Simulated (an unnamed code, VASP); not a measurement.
# As: VASP beside the unnamed code

The input INCAR:

```
SYSTEM = As
ALGO     = Normal         ! electronic algorithm
EDIFF    = 1E-6           ! SCF threshold, eV
ENCUT    = 520            ! plane-wave cutoff, eV
GGA      = PE             ! functional
ISIF     = 2              ! what is computed and relaxed
ISMEAR   = 0              ! smearing method
LASPH    = .True.         ! aspherical terms in the spheres
LCHARG   = .False.        ! write CHGCAR
LREAL    = .False.        ! projectors in reciprocal space
LWAVE    = .False.        ! write WAVECAR
NBANDS   = 24             ! bands
NELM     = 100            ! most SCF steps
PREC     = Accurate       ! precision mode
SIGMA    = 0.1            ! smearing width, eV
```

KPOINTS

```
k-points
0
Gamma
  3 3 4
  0 0 0
```

Contents of POSCAR:

```
As
1.0
    6.0679224000      0.0000000000      0.0000000000
   -3.0339612000      5.2549749400      0.0000000000
    0.0000000000      0.0000000000      3.8503999000
As
6
Direct
    0.3127746600      0.0000000000      0.5000000000
    0.0000000000      0.3127746600      0.8333333300
    0.6872253400      0.6872253400      0.1666666700
    0.6872253400      0.0000000000      0.5000000000
    0.0000000000      0.6872253400      0.8333333300
    0.3127746600      0.3127746600      0.1666666700
```

Input for the unnamed code:

```yaml
crystal:
  lattice:
    - [6.0679224, 0.0, 0.0]
    - [-3.0339612, 5.25497494, 0.0]
    - [0.0, 0.0, 3.8503999]
  atoms:
    - { symbol: As, position: [0.31277466, 0.0, 0.5] }
    - { symbol: As, position: [0.0, 0.31277466, 0.83333333] }
    - { symbol: As, position: [0.68722534, 0.68722534, 0.16666667] }
    - { symbol: As, position: [0.68722534, 0.0, 0.5] }
    - { symbol: As, position: [0.0, 0.68722534, 0.83333333] }
    - { symbol: As, position: [0.31277466, 0.31277466, 0.16666667] }
basis:
  ecutwfc: 420
kpoints:
  mp_grid: { grid: [3, 3, 4] }
hamiltonian:
  xc: pbe
scf:
  occupations: { method: gaussian, width: 0.1 }
  lower_state_search: "off"
output:
  forces: true
  stress: true
  eigenvalues: true
```

Alike in both runs: task single point; functional PBE; k mesh 3 × 3 × 4; occupations gaussian, width 0.1 eV; no spin polarisation.

|  | VASP | unnamed code |
| --- | --- | --- |
| version | VASP 6.6.1 | unnamed code |
| potentials or method | VASP PAW PBE potentials, release 64 (As) | scalar-relativistic, plane waves, PAW |
| plane-wave cutoff (eV) | 520 | 420 |
| valence electrons in the cell | 30 | 90 |

VASP gave:

* gap on the k mesh at the Fermi level (eV): none
* pressure (GPa): 24.5
* traceless stress, the component that is largest in VASP (GPa): -6.51
* rms of the force components (eV/Å): 0.147

Problem. What did the unnamed code give for the same quantities?

Solution. gap on the k mesh at the Fermi level (eV): none; pressure (GPa): 23.8; traceless stress, the component that is largest in VASP (GPa): -6.29; rms of the force components (eV/Å): 0.159.

Atom by atom the forces differ by 0.011 eV/Å (rms over components). A gap of «none» marks a metal or a gap that the smearing closes. With one functional, cell and mesh, what is left measures potentials, basis and numerics. VASP's potentials hold 30 valence electrons a cell and the unnamed code's 90, so a difference there can come from the potentials and not from the codes.

The k mesh is coarse, so the values compare programs but aren't converged.

How long it took:

- unnamed code: 9.5 s of wall time on 1 thread of an Intel Xeon at 2.5 GHz (Skylake/Cascade Lake), started by `dft run input.yaml --threads 1 --pin off --max-ram 2560MiB --backend cpu --events-out ev --progress --plain --runs-dir out`.

Each time is that of a single run on a host shared with other jobs, which can slow it. A run may also have computed things that aren't shown. The unnamed code was a development build.
